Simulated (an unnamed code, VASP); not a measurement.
# One calculation of RbNa2, two programs

```
Rb Na
1.0
    -2.43968    2.43968    7.26408
     2.43968   -2.43968    7.26408
     2.43968    2.43968   -7.26408
Rb Na
1 2
Direct
  0.00000 0.00000 0.00000
  0.75000 0.25000 0.50000
  0.25000 0.75000 0.50000
```

Change from the starting cell: species swapped into the ZnCl2 type (P4_2/nmc, No. 137).

Alike in both runs: functional PBE; k mesh 14 × 14 × 14; occupations gaussian, width 0.1 eV; no spin polarisation.

The unnamed code relaxed the structure, and its values are those at the end. VASP's run is a single point on that final structure, the one shown.

|  | VASP | unnamed code |
| --- | --- | --- |
| version | VASP 6.6.1 | unnamed code |
| potentials or method | VASP PAW PBE potentials, release 64 (Rb_sv, Na_pv) | scalar-relativistic, plane waves, PAW |
| plane-wave cutoff (eV) | 520 | 420 |
| valence electrons in the cell | 23 | 27 |

|  | VASP | unnamed code | unnamed code less VASP |
| --- | --- | --- | --- |
| gap on the k mesh at the Fermi level (eV) | none | none | - |
| pressure (GPa) | 0.0 | 0.0 | 0.00 |

A gap of «none» marks a metal or a gap that the smearing closes. VASP's potentials hold 23 valence electrons a cell and the unnamed code's 27, so a difference there can come from the potentials and not from the codes.

Cost of the runs:

- unnamed code: 272 s of wall time on 1 thread of an Arm Neoverse N1, started by `dft run input.yaml --threads 1 --pin off --max-ram 2560MiB --backend cpu --events-out ev --progress --plain --runs-dir out`.

Each time is that of a single run on a host shared with other jobs, which can slow it. The unnamed code's time covers its whole relaxation, of 4 steps. The unnamed code was a development build. These times show the scale of the cost.
